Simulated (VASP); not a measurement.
Set up this calculation in VASP 6.6.1, as the native input.

```yaml
Task: single point
Functional: PBE
Dispersion: D3(BJ)
Potentials_or_basis: VASP PAW PBE potentials, release 64 (Zn, Se)
Cutoff: 400 eV
k_mesh: 9 × 9 × 1
Occupations: gaussian, width 0.02 eV
Spin: no spin polarisation
Dipole_correction: yes
Further_INCAR_settings: ALGO = Normal; EDIFF = 1e-06; NBANDS = 16; NELMDL = -8
```

The structure of ZnSe lies in POSCAR:

```
ZnSe
1.0
    4.2680000000      0.0000000000      0.0000000000
   -2.1340000000      3.6961964233      0.0000000000
    0.0000000000      0.0000000000     28.0000000000
Zn Se
1 1
Direct
    0.3333333333      0.6666666667      0.5051071429
    0.6666666667      0.3333333333      0.4948928571
```

These files were run (other wordings do the same):

INCAR

```
SYSTEM = ZnSe
PREC     = Accurate       ! precision mode
ENCUT    = 400            ! plane-wave cutoff, eV
EDIFF    = 1E-6           ! SCF threshold, eV
ISMEAR   = 0              ! smearing method
SIGMA    = 0.02           ! smearing width, eV
LREAL    = .FALSE.        ! projectors in reciprocal space
LASPH    = .TRUE.         ! aspherical terms in the spheres
NELM     = 120            ! most SCF steps
ALGO     = Normal         ! electronic algorithm
ISIF     = 2              ! what is computed and relaxed
LWAVE    = .FALSE.        ! write WAVECAR
LCHARG   = .FALSE.        ! write CHGCAR
LDIPOL   = .TRUE.       
IDIPOL   = 3            
DIPOL    = 0.5 0.5 0.500
GGA      = PE             ! functional
IVDW     = 12             ! dispersion correction
NBANDS   = 16             ! bands
GGA_COMPAT= .FALSE.      
NELMDL   = -8
```

KPOINTS

```
Automatic mesh
0
G
  9 9 1
  0 0 0
```

Potentials or basis: VASP PAW PBE potentials, release 64 (Zn, Se).

Command:

```console
$ cat potpaw_PBE.64/Zn/POTCAR potpaw_PBE.64/Se/POTCAR > POTCAR
$ mpirun -np 1 vasp_std > vasp.out
```

It gave:

```yaml
Largest_force: 0.157 eV/Å
Band_gap_on_the_k_mesh: 1.21 eV (least direct gap 1.38 eV)
Dispersion_energy_per_atom: -0.120 eV
```

Run time: 2.6 min on 1 thread of Intel Xeon 8259CL, with other jobs on the host, peak memory 0.41 GiB.
